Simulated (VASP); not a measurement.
A run of VASP 6.6.1 is set up as follows.

INCAR

```
PREC = Accurate ; ENCUT = 400
EDIFF = 1E-6 ; ISMEAR = 0
SIGMA = 0.15 ; LREAL = F
LASPH = T ; NELM = 120
ALGO = Normal ; ISIF = 2
LWAVE = F ; LCHARG = F
GGA = PS ; NBANDS = 65
GGA_COMPAT = F ; NELMDL = -8
```

The input KPOINTS:

```
regular mesh
0
Gamma
  4 4 1
```

The input POSCAR:

```
Ti4PdS8
1.0
    6.8200000000      0.0000000000      0.0000000000
   -3.4100000000      5.9062930000      0.0000000000
    0.0000000000      0.0000000000     14.9000000000
Ti S Pd
4 8 1
Direct
    0.0075805937      0.0121617739      0.1628861745
    0.0076521440      0.5121283350      0.1688092617
    0.5074360793      0.0119897540      0.1688031544
    0.5075768546      0.5122454981      0.1688062416
    0.3575784920      0.1871077171      0.2659787248
    0.1735204763      0.3440723310      0.0748648322
    0.3408891893      0.6787904020      0.2620766443
    0.1735363281      0.8461503688      0.0748661074
    0.8325555890      0.1871510607      0.2659807383
    0.6742216589      0.3454547548      0.0753985906
    0.8325081692      0.6620770422      0.2659897315
    0.6755981547      0.8461364853      0.0748650336
    1.0075552744      0.0121219858      0.3357754362
```

Potentials or basis: VASP PAW PBE potentials, release 64 (Ti_sv, S, Pd).

Command:

```sh
$ cat potpaw_PBE.64/Ti_sv/POTCAR potpaw_PBE.64/S/POTCAR potpaw_PBE.64/Pd/POTCAR > POTCAR
$ mpirun -np 1 vasp_std > vasp.out
```

Problem. Estimate the band gap on the k mesh.

Solution. 0.10 eV.

Problem. Estimate the largest force.

Solution. 0.027 eV/Å.

Forces on the atoms (eV/Å):
```
Ti  -0.001  0.000  0.003
Ti   0.005  0.004 -0.007
Ti   0.000 -0.007 -0.007
Ti  -0.007  0.003 -0.007
S    0.000  0.000  0.027
S    0.000  0.002 -0.022
S    0.000  0.000  0.022
S    0.001 -0.001 -0.022
S    0.000  0.000  0.027
S    0.000  0.000 -0.023
S    0.000  0.000  0.027
S   -0.001 -0.001 -0.022
Pd   0.000 -0.001  0.005
```

Caveat: there is no dipole correction, which matters where the two faces differ; the PAW data sets were made with another functional, which shifts forces and pressure a little.

The PBEsol single point behind this (13 atoms in its input) took 18 min on one MPI rank of virtual AMD Turin. The host was shared, so the time is rough.
